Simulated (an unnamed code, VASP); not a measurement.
## One calculation of F, two programs

The input INCAR:

```
SYSTEM = F
PREC = Accurate ; ENCUT = 520
EDIFF = 1E-6 ; ISMEAR = 0
SIGMA = 0.05 ; LREAL = .False.
LASPH = .True. ; NELM = 60
ALGO = Normal ; ISIF = 2
LWAVE = .False. ; LCHARG = .True.
GGA = PE ; IVDW = 12
LELF = .True. ; LVHAR = .True.
NBANDS = 22
```

KPOINTS

```
regular mesh
0
Gamma
  8 8 4
  0 0 0
```

File POSCAR:

```
F
1.0
    2.8181532018     -1.7912036508      0.2974079766
    2.8181532018      1.7912036508      0.2974079766
   -0.8359919267      0.0000000000      6.7469186924
F
4
Direct
    0.9138648456      0.5855481450      0.0689225333
    0.4144518550      0.0861351544      0.4310774667
    0.0861351544      0.4144518550      0.9310774667
    0.5855481450      0.9138648456      0.5689225333
```

Input for the unnamed code:

```yaml
crystal:
  lattice:
    - [2.8181532018, -1.7912036508, 0.2974079766]
    - [2.8181532018, 1.7912036508, 0.2974079766]
    - [-0.8359919267, 0.0, 6.7469186924]
  atoms:
    - { symbol: F, position: [0.9138648456, 0.585548145, 0.0689225333] }
    - { symbol: F, position: [0.414451855, 0.0861351544, 0.4310774667] }
    - { symbol: F, position: [0.0861351544, 0.414451855, 0.9310774667] }
    - { symbol: F, position: [0.585548145, 0.9138648456, 0.5689225333] }
basis:
  ecutwfc: 520.0
kpoints:
  mp_grid: { grid: [8, 8, 4] }
hamiltonian:
  xc: pbe
  dispersion: d3bj
scf:
  occupations: { method: gaussian, width: 0.05 }
output:
  forces: true
  stress: true
  eigenvalues: true
  write_density: true
  write_potential: true
  elf: true
  volumetric_format: npy
```

Alike in both runs: task single point; functional PBE; dispersion D3(BJ); k mesh 8 × 8 × 4; occupations gaussian, width 0.05 eV; no spin polarisation.

```csv
,VASP,unnamed code
version,VASP 6.6.1,unnamed code
potentials or method,"VASP PAW PBE potentials, release 64 (F)","scalar-relativistic, plane waves, PAW"
plane-wave cutoff (eV),520,520
valence electrons in the cell,28,28
```

```tsv
	VASP	unnamed code	unnamed code less VASP
gap on the k mesh at the Fermi level (eV)	7.10	7.10	+0.003
least direct gap on the mesh (eV)	7.16	7.17	+0.002
rms of the force components (eV/Å)	17.438	14.955	-2.4826
```

Atom by atom the forces differ by 2.483 eV/Å (rms over components).

Noted on VASP's run: the standard files for N, O and F lose accuracy on very short bonds.

Run times:

- unnamed code: 6.5 s of wall time on 1 thread of an Arm Neoverse V2, started by `dft run input.yaml --threads 1 --pin off --max-ram 2048MiB --backend cpu --events-out ev --progress --plain --runs-dir out`.

Each run was timed once on a host shared with other jobs, which can slow it. A time includes anything else that the run computed. The unnamed code was a development build. These times show the scale of the cost.
